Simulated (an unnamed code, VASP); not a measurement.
# Zr4Cl in VASP and in the unnamed code

File INCAR:

```
SYSTEM = Zr4Cl
ALGO = Normal ; EDIFF = 1E-7
EDIFFG = -0.04 ; ENCUT = 600
GGA = PE ; IBRION = 2
ISIF = 3 ; ISMEAR = 0
LASPH = .TRUE. ; LCHARG = .FALSE.
LREAL = .FALSE. ; LWAVE = .FALSE.
NELM = 100 ; NSW = 90
PREC = Accurate ; SIGMA = 0.1
```

Contents of KPOINTS:

```
k-points
0
G
  6 6 4
  0 0 0
```

POSCAR

```
Zr4Cl
1.0
    4.8313820100      0.0000000000      0.0000000000
   -2.4156910000      4.1840995500      0.0000000000
    0.0000000000      0.0000000000      4.6471990500
Zr Cl
4 1
Direct
    0.3333333300      0.6666666700      0.5000000000
    0.6666666700      0.3333333300      0.5000000000
    0.3333333300      0.6666666700      0.0000000000
    0.6666666700      0.3333333300      0.0000000000
    0.0000000000      0.0000000000      0.0000000000
```

Input for the unnamed code:

```yaml
crystal:
  lattice:
    - [4.83138201, 0.0, 0.0]
    - [-2.415691, 4.18409955, 0.0]
    - [0.0, 0.0, 4.64719905]
  atoms:
    - { symbol: Zr, position: [0.33333333, 0.66666667, 0.5] }
    - { symbol: Zr, position: [0.66666667, 0.33333333, 0.5] }
    - { symbol: Zr, position: [0.33333333, 0.66666667, 0.0] }
    - { symbol: Zr, position: [0.66666667, 0.33333333, 0.0] }
    - { symbol: Cl, position: [0.0, 0.0, 0.0] }
basis:
  ecutwfc: 420
kpoints:
  mp_grid: { grid: [6, 6, 4] }
hamiltonian:
  xc: pbe
scf:
  occupations: { method: gaussian, width: 0.1 }
  lower_state_search: "off"
output:
  forces: true
  stress: true
  eigenvalues: true
relax:
  adjacent_minimum: "off"
  f_tol: 0.04
  max_steps: 70
  cell: { stress_tol: 0.4 }
```

Alike in both runs: task relaxation of cell and atoms; functional PBE; k mesh 6 × 6 × 4; occupations gaussian, width 0.1 eV; no spin polarisation.

|  | VASP | unnamed code |
| --- | --- | --- |
| version | VASP 6.6.1 | unnamed code |
| potentials or method | VASP PAW PBE potentials, release 64 (Zr_sv, Cl) | scalar-relativistic, plane waves, PAW |
| plane-wave cutoff (eV) | 600 | 420 |
| valence electrons in the cell | 55 | 55 |

The unnamed code gave:

* gap on the k mesh at the Fermi level, each at its own relaxed structure (eV): none
* relaxed volume (Å³/atom): 26.14
* relaxed length of the cell vector where the two differ most in proportion (Å): 5.157

Problem. Estimate VASP's values.

Solution. gap on the k mesh at the Fermi level, each at its own relaxed structure (eV): none; relaxed volume (Å³/atom): 26.38; relaxed length of the cell vector where the two differ most in proportion (Å): 5.189.

A gap of «none» marks a metal or a gap that the smearing closes.

Noted on VASP's run: the volume moved by over 15 %.

How long it took:

- unnamed code: 36 s of wall time on 1 thread of an Intel Xeon Platinum 8488C (Sapphire Rapids), started by `dft run input.yaml --threads 1 --pin off --max-ram 2560MiB --backend cpu --events-out ev --progress --plain --runs-dir out`.

Each time is that of a single run on a host shared with other jobs, which can slow it. The unnamed code's time covers its whole relaxation, of 9 steps. The unnamed code was a development build. These times show the scale of the cost.
